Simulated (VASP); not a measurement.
# Tm3ZrO (P6/mmm) in VASP: a series of runs

Tm3ZrO is run at these levels: PBE; tasks: single point, relaxation of cell and atoms.

Program: VASP 6.6.1. These are calculated values, not measurements. Logs are shortened: lines on timing, memory, paths and dates and some standing lists are left out, and cuts for length are marked.

## 1. The cell of the first run

Symmetry: P6/mmm, No. 191, hexagonal system. Conventional cell: a = 6.706 Å, b = 6.706 Å, c = 3.936 Å, α = 90.00°, β = 90.00°, γ = 120.00°. Tm (site symmetry mmm) has 2 Zr at 3.35 Å and 6 Tm at 3.35 to 3.94 Å and 4 O at 3.89 Å within 4.4 Å. Within 2.6 Å of Zr (site symmetry 6/mmm) lie 2 O at 1.97 Å. Within 2.6 Å of O (site symmetry 6/mmm) lie 2 Zr at 1.97 Å.

The cell was generated, and may not be a known phase.

## 2. Single point, PBE

The input, INCAR:

```
SYSTEM = Tm3ZrO
  PREC = Accurate
  ENCUT = 600
  EDIFF = 1E-6
  ISMEAR = 0
  SIGMA = 0.1
  LREAL = .FALSE.
  LASPH = .TRUE.
  NELM = 200
  ALGO = Normal
  ISIF = 2
  LWAVE = .FALSE.
  LCHARG = .FALSE.
  GGA = PE
  NBANDS = 30
  GGA_COMPAT = .FALSE.
  LMAXMIX = 6
```

The input, KPOINTS:

```
regular mesh
0
G
  6 6 10
  0 0 0
```

The input, POSCAR:

```
Tm3ZrO
1.0
    6.7057083561      0.0000000000      0.0000000000
   -3.3528541781      5.8073137868      0.0000000000
    0.0000000000      0.0000000000      3.9359946603
Tm Zr O
3 1 1
Direct
    0.5000000000      0.0000000000      0.5000000000
    0.0000000000      0.5000000000      0.5000000000
    0.5000000000      0.5000000000      0.5000000000
    0.0000000000      0.0000000000      0.5000000000
    0.0000000000      0.0000000000      0.0000000000
```

Potentials or basis: VASP PAW PBE potentials, release 64 (Tm_3, Zr_sv, O), 4f in core.

The run is started by

```bash
cat potpaw_PBE.64/Tm_3/POTCAR potpaw_PBE.64/Zr_sv/POTCAR potpaw_PBE.64/O/POTCAR > POTCAR
mpirun -np 1 vasp_std > vasp.out
```

OUTCAR:

```text
SYSTEM = Tm3ZrO
   PREC = Accurate
   ENCUT = 600
   EDIFF = 1E-6
   ISMEAR = 0
   LREAL = .FALSE.
   LASPH = .TRUE.
   NELM = 200
   ISIF = 2
   GGA = PE

 ion  position               nearest neighbor table
   1  0.500  0.000  0.500-   4 3.35   4 3.35   2 3.35   2 3.35   3 3.35   3 3.35
   2  0.000  0.500  0.500-   3 3.35   3 3.35   1 3.35   1 3.35   4 3.35   4 3.35
   3  0.500  0.500  0.500-   2 3.35   2 3.35   4 3.35   4 3.35   1 3.35   1 3.35
   4  0.000  0.000  0.500-   5 1.97   5 1.97   1 3.35   1 3.35   3 3.35   3 3.35   2 3.35   2 3.35

   5  0.000  0.000  0.000-   4 1.97   4 1.97

  LATTYP: Found a hexagonal cell.
 ALAT       =     6.7057083561
 C/A-ratio  =     0.5869618020

  Lattice vectors:

 A1 = (   6.7057083561,   0.0000000000,   0.0000000000)
 A2 = (  -3.3528541781,   5.8073137868,   0.0000000000)
 A3 = (   0.0000000000,   0.0000000000,   3.9359946603)

Analysis of symmetry for initial positions (statically):
=====================================================================
 Subroutine PRICEL returns:
 Original cell was already a primitive cell.

 Routine SETGRP: Setting up the symmetry group for a
 hexagonal supercell.

 Subroutine GETGRP returns: Found 24 space group operations
 (whereof 24 operations were pure point group operations)
 out of a pool of 24 trial point group operations.

The static configuration has the point symmetry D_6h.

Analysis of symmetry for dynamics (positions and initial velocities):
=====================================================================
 Subroutine PRICEL returns:
 Original cell was already a primitive cell.

 Routine SETGRP: Setting up the symmetry group for a
 hexagonal supercell.

 Subroutine GETGRP returns: Found 24 space group operations
 (whereof 24 operations were pure point group operations)
 out of a pool of 24 trial point group operations.

The dynamic configuration has the point symmetry D_6h.

 Subroutine INISYM returns: Found 24 space group operations
 (whereof 24 operations are pure point group operations),
 and found     1 'primitive' translations

----------------------------------------------------------------------------------------

                                     Primitive cell

  volume of cell :     153.2761

  direct lattice vectors                    reciprocal lattice vectors
     6.705708356  0.000000000  0.000000000     0.149126676  0.086098327  0.000000000
    -3.352854178  5.807313787  0.000000000     0.000000000  0.172196654  0.000000000
     0.000000000  0.000000000  3.935994660     0.000000000  0.000000000  0.254065385

  length of vectors
     6.705708356  6.705708356  3.935994660     0.172196654  0.172196654  0.254065385

  position of ions in fractional coordinates (direct lattice)
     0.500000000  0.000000000  0.500000000
     1.000000000  0.500000000  0.500000000
     0.500000000  0.500000000  0.500000000
     0.000000000  0.000000000  0.500000000
     0.000000000  0.000000000  0.000000000

  ion indices of the primitive-cell ions
   primitive index   ion index
                 1           1
                 2           2
                 3           3
                 4           4
                 5           5

----------------------------------------------------------------------------------------

 KPOINTS: regular mesh

Automatic generation of k-mesh.
 Grid dimensions read from file:
 generate k-points for:    6    6   10

 Generating k-lattice:

  Cartesian coordinates                     Fractional coordinates (reciprocal lattice)
     0.024854446  0.014349721  0.000000000     0.166666667 -0.000000000  0.000000000
     0.000000000  0.028699442  0.000000000     0.000000000  0.166666667  0.000000000
     0.000000000  0.000000000  0.025406539     0.000000000  0.000000000  0.100000000

  Length of vectors
     0.028699442  0.028699442  0.025406539

  Shift w.r.t. Gamma in fractional coordinates (k-lattice)
     0.000000000  0.000000000  0.000000000

 Subroutine IBZKPT returns following result:
 ===========================================

 Found     42 irreducible k-points:

 Following reciprocal coordinates:
            Coordinates               Weight
  0.000000  0.000000  0.000000      1.000000
  0.166667  0.000000  0.000000      6.000000
  0.333333  0.000000  0.000000      6.000000
  0.500000  0.000000  0.000000      3.000000
  0.166667  0.166667  0.000000      6.000000
  0.333333  0.166667  0.000000     12.000000
[... 16 lines left out ...]
  0.166667  0.000000  0.300000     12.000000
  0.333333  0.000000  0.300000     12.000000
 [... further k-points ...]
   k-points           NKPTS =     42   k-points in BZ     NKDIM =     42   number of bands    NBANDS=     30
   number of dos      NEDOS =    301   number of ions     NIONS =      5
   total plane-waves  NPLWV =  93312
   dimension x,y,z NGX =    54 NGY =   54 NGZ =   32
   dimension x,y,z NGXF=   108 NGYF=  108 NGZF=   64
   ions per type =               3   1   1
   NGX,Y,Z   is equivalent  to a cutoff of  13.39, 13.39, 13.52 a.u.
   NGXF,Y,Z  is equivalent  to a cutoff of  26.78, 26.78, 27.03 a.u.
 SYSTEM =  Tm3ZrO
   PREC   = accura    normal or accurate (medium, high low for compatibility)
   ISTART =      0    job   : 0-new  1-cont  2-samecut
   ICHARG =      2    charge: 1-file 2-atom 10-const
   ISPIN  =      1    spin polarized calculation?
   LNONCOLLINEAR =      F non collinear calculations
   LSORBIT =      F    spin-orbit coupling
   LASPH  =      T    aspherical Exc in radial PAW
   ENCUT  =  600.0 eV  44.10 Ry    6.64 a.u.  13.39 13.39  7.86*2*pi/ulx,y,z
   NELM   =    200;   NELMIN=  2; NELMDL= -5     # of ELM steps
   EDIFF  = 0.1E-05   stopping-criterion for ELM
   LREAL  =      F    real-space projection
   EDIFFG = 0.1E-04   stopping-criterion for IOM
   NSW    =      0    number of steps for IOM
   IBRION =     -1    ionic relax: 0-MD 1-quasi-New 2-CG
   NFREE  =      0    steps in history (QN), initial steepest desc. (CG)
   ISIF   =      2    stress and relaxation
   ISYM   =      2    0-nonsym 1-usesym 2-fastsym
   POTIM  = 0.5000    time-step for ionic-motion
   TEBEG  =    0.0;   TEEND  =   0.0 temperature during run
   PSTRESS=    0.0 pullay stress
   NELECT =      45.0000    total number of electrons
   NUPDOWN=      -1.0000    fix difference up-down
   EMIN   =  10.00;   EMAX   =-10.00  energy-range for DOS
   EFERMI =   0.00;   METHOD = LEGACY
   ISMEAR =     0;   SIGMA  =   0.10  broadening in eV -4-tet -1-fermi 0-gaus
   EFERMI_NEDOS =   21; number of points for ismear=-14 and -15
   IALGO  =     38    algorithm
   IMIX   =      4    mixing-type and parameters
     AMIX     =   0.40;   BMIX     =  1.00
     AMIX_MAG =   1.60;   BMIX_MAG =  1.00
  volume/ion in A,a.u.               =      30.66       206.87
  Fermi-wavevector in a.u.,A,eV,Ry     =   1.088063  2.056142 16.107691  1.183882
  Thomas-Fermi vector in A             =   2.224237
   LORBIT       =      0    0 simple, 1 ext, 2 COOP (PROOUT), +10 PAW based schemes
   GGA     = PE    functional components
   LHFCALC =     F    Hartree Fock is set to
   AEXX    =    0.0000 exact exchange contribution
   IVDW    =     0    specifies the selected vdW correction
   LEPSILON=     F    determine dielectric tensor
   LRPA    =     F    only Hartree local field effects (RPA)
 non-spin polarized calculation
 Gauss-broadening in eV      SIGMA  =   0.10
  energy-cutoff  :      600.00
  volume of cell :      153.28
 maximum number of plane-waves:      5164
 NGX is ok and might be reduce to    54

 number of electron      45.0000006 magnetization

 Free energy of the ion-electron system (eV)
  ---------------------------------------------------
  ext. energy  EPLUGINS =         0.00000000
  ---------------------------------------------------
  free energy    TOTEN  =       -27.71041758 eV

  energy without entropy =      -27.67296755  energy(sigma->0) =      -27.69169256

 E-fermi :   2.8680     XC(G=0):  -9.0808

 val. band max:        2.8583293245   @ k =   0.3333   0.0000   0.3000
 cond. band min:       2.8681691639   @ k =   0.5000   0.0000   0.0000
 fundamental gap:      0.0098398394
 Fermi energy:         2.8679643075

 k-point     1 :       0.0000    0.0000    0.0000
  band No.  band energies     occupation
      1     -46.1121      2.00000
      2     -24.4209      2.00000
      3     -24.2181      2.00000
      4     -24.2181      2.00000
      5     -23.4132      2.00000
      6     -23.2359      2.00000
[... 22 lines left out ...]
     29       4.6168      0.00000
     30       4.6695      0.00000

 k-point     2 :       0.1667    0.0000    0.0000
  band No.  band energies     occupation
      1     -46.1121      2.00000
      2     -24.4208      2.00000
      3     -24.2135      2.00000
      4     -24.2066      2.00000
      5     -23.3865      2.00000
      6     -23.2326      2.00000
[... 22 lines left out ...]
     29       4.3190      0.00000
     30       4.5130      0.00000

 k-point     3 :       0.3333    0.0000    0.0000
  band No.  band energies     occupation
      1     -46.1122      2.00000
      2     -24.4206      2.00000
      3     -24.2042      2.00000
      4     -24.1829      2.00000
      5     -23.3302      2.00000
      6     -23.2238      2.00000
[... 22 lines left out ...]
     29       4.1019      0.00000
     30       4.1329      0.00000

 k-point     4 :       0.5000    0.0000    0.0000
  band No.  band energies     occupation
      1     -46.1122      2.00000
      2     -24.4205      2.00000
      3     -24.1995      2.00000
      4     -24.1705      2.00000
      5     -23.3110      2.00000
      6     -23.2168      2.00000
[... 616 lines left out ...]
     29       4.7640      0.00000
     30       5.2742      0.00000

 k-point    23 :       0.1667    0.0000    0.3000
  band No.  band energies     occupation
      1     -46.1066      2.00000
      2     -24.7549      2.00000
      3     -24.2040      2.00000
      4     -24.1972      2.00000
      5     -23.3798      2.00000
      6     -23.2872      2.00000
[... 22 lines left out ...]
     29       4.8704      0.00000
     30       4.9335      0.00000

 k-point    24 :       0.3333    0.0000    0.3000
  band No.  band energies     occupation
      1     -46.1066      2.00000
      2     -24.7547      2.00000
      3     -24.1948      2.00000
      4     -24.1736      2.00000
      5     -23.3239      2.00000
      6     -23.2776      2.00000
[... 22 lines left out ...]
     29       4.3837      0.00000
     30       4.8294      0.00000

 [... further k-points ...]
[... 5 lines left out ...]
  --------------------------------------------------------------------------------------
  -------------------------------------------------------------------------------------
  Total        0.2717511      0.2717511      0.1654546     -0.0000000      0.0000000      0.0000000
  in kB        2.8405829      2.8405829      1.7294773     -0.0000000      0.0000000      0.0000000
  external PRESSURE =       2.4702143 kB  Pullay stress =       0.0000000 kB

 VOLUME and BASIS-vectors are now :
 -----------------------------------------------------------------------------
  energy-cutoff  :      600.00
  volume of cell :      153.28
      direct lattice vectors                 reciprocal lattice vectors
     6.705708356  0.000000000  0.000000000     0.149126676  0.086098327  0.000000000
    -3.352854178  5.807313787  0.000000000     0.000000000  0.172196654  0.000000000
     0.000000000  0.000000000  3.935994660     0.000000000  0.000000000  0.254065385

 POSITION                                       TOTAL-FORCE (eV/Angst)
 -----------------------------------------------------------------------------------
      3.35285      0.00000      1.96800        -0.000000      0.000000      0.000000
     -1.67643      2.90366      1.96800        -0.000000      0.000000      0.000000
      1.67643      2.90366      1.96800         0.000000      0.000000      0.000000
      0.00000      0.00000      1.96800         0.000000      0.000000      0.000000
      0.00000      0.00000      0.00000         0.000000      0.000000      0.000000
 -----------------------------------------------------------------------------------
    total drift:                               -0.000000     -0.000000      0.000000

  FREE ENERGIE OF THE ION-ELECTRON SYSTEM (eV)
  ---------------------------------------------------
  free  energy   TOTEN  =       -27.7104175812 eV

  energy  without entropy=      -27.6729675482  energy(sigma->0) =      -27.69169256
```

Run time: 4.5 min. Hardware: 1 thread of Intel Xeon Platinum 8175M at 2.50GHz (Skylake/Cascade Lake), shared host; peak memory 0.44 GiB.

Results:

- Free energy: -27.7104 eV
- Pressure: 0.2 GPa
- Band gap on the k mesh: zero (an odd number of electrons rules out a gap without spin polarisation)

Caveat: spin-orbit coupling is left out, which moves the levels of the heavy elements; the 4f electrons are frozen in the core, so they carry no moment and show no levels; the run has no spin polarisation. Spin polarisation is off, so any magnetic state and its effect on volume and gap are missing.

[end of part 1 of 2]
